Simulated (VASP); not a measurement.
Set up this calculation in VASP 6.6.1, as the native input.

| Property | Result |
| --- | --- |
| Task | single point |
| Functional | r2SCAN |
| Potentials or basis | VASP PAW PBE potentials, release 64 (Mo_sv, Te) |
| Cutoff | 520 eV |
| k mesh | 12 × 12 × 1 |
| Occupations | gaussian, width 0.01 eV |
| Spin | no spin polarisation |
| Dipole correction | yes |
| Further INCAR settings | ALGO = Normal; EDIFF = 1e-06; NBANDS = 20 |

The system is Te2Mo, a slab with vacuum.

```
Mo Te
1.0
     3.66820    0.00000    0.00000
    -1.83410    3.08423    0.00000
     0.00000    0.00000   31.53418
Mo Te
1 2
Direct
  0.33190 0.66380 0.28540
  0.66738 0.33477 0.34154
  0.66738 0.33477 0.22927
```

This cell differs from its parent crystal: uniaxial x strain +3.0%.

One way to write it, as run:

POSCAR

```
Te2Mo
1.0
    3.6682019942      0.0000000000      0.0000000000
   -1.8341009971      3.0842292361      0.0000000000
    0.0000000000      0.0000000000     31.5341825584
Mo Te
1 2
Direct
    0.3319005008      0.6638010016      0.2854045759
    0.6673830829      0.3347661658      0.3415393020
    0.6673830829      0.3347661658      0.2292698499
```

INCAR.step1

```
SYSTEM = Te2Mo
  PREC = Accurate
  ENCUT = 520
  ISMEAR = 0
  SIGMA = 0.01
  LREAL = .FALSE.
  LASPH = .TRUE.
  NELM = 100
  LDIPOL = .TRUE.
  IDIPOL = 3
  DIPOL = 0.5 0.5 0.285
  NBANDS = 20
  GGA = PE
  ALGO = Normal
  EDIFF = 1E-4
  LWAVE = .TRUE.
  LCHARG = .FALSE.
```

INCAR.step2

```
SYSTEM = Te2Mo
  PREC = Accurate
  ENCUT = 520
  EDIFF = 1E-6
  ISMEAR = 0
  SIGMA = 0.01
  LREAL = .FALSE.
  LASPH = .TRUE.
  NELM = 100
  ALGO = Normal
  ISIF = 2
  LWAVE = .FALSE.
  LCHARG = .FALSE.
  LDIPOL = .TRUE.
  IDIPOL = 3
  DIPOL = 0.5 0.5 0.285
  METAGGA = R2SCAN
  LMIXTAU = .TRUE.
  NBANDS = 20
  ISTART = 1
```

KPOINTS

```
regular mesh
0
G
  12 12 1
  0 0 0
```

Potentials or basis: VASP PAW PBE potentials, release 64 (Mo_sv, Te).

Command:

```sh
$ cat potpaw_PBE.64/Mo_sv/POTCAR potpaw_PBE.64/Te/POTCAR > POTCAR
$ cp INCAR.step1 INCAR
$ mpirun -np 1 vasp_std > vasp.out
$ cp INCAR.step2 INCAR
$ mpirun -np 1 vasp_std > vasp.out
```

Results of the run:

```yaml
Largest_force: 0.028 eV/Å
Band_gap_on_the_k_mesh: 1.00 eV, direct
```

Caveat: the cell differs from its parent crystal (uniaxial x strain +3.0%); the PAW data sets were made with another functional, which shifts forces and pressure a little; spin-orbit coupling is left out, which moves the levels of the heavy elements.

Run time: 44 min on 1 thread of Oxide Virtual Turin-like Processor, with other jobs on the host, peak memory 0.66 GiB.
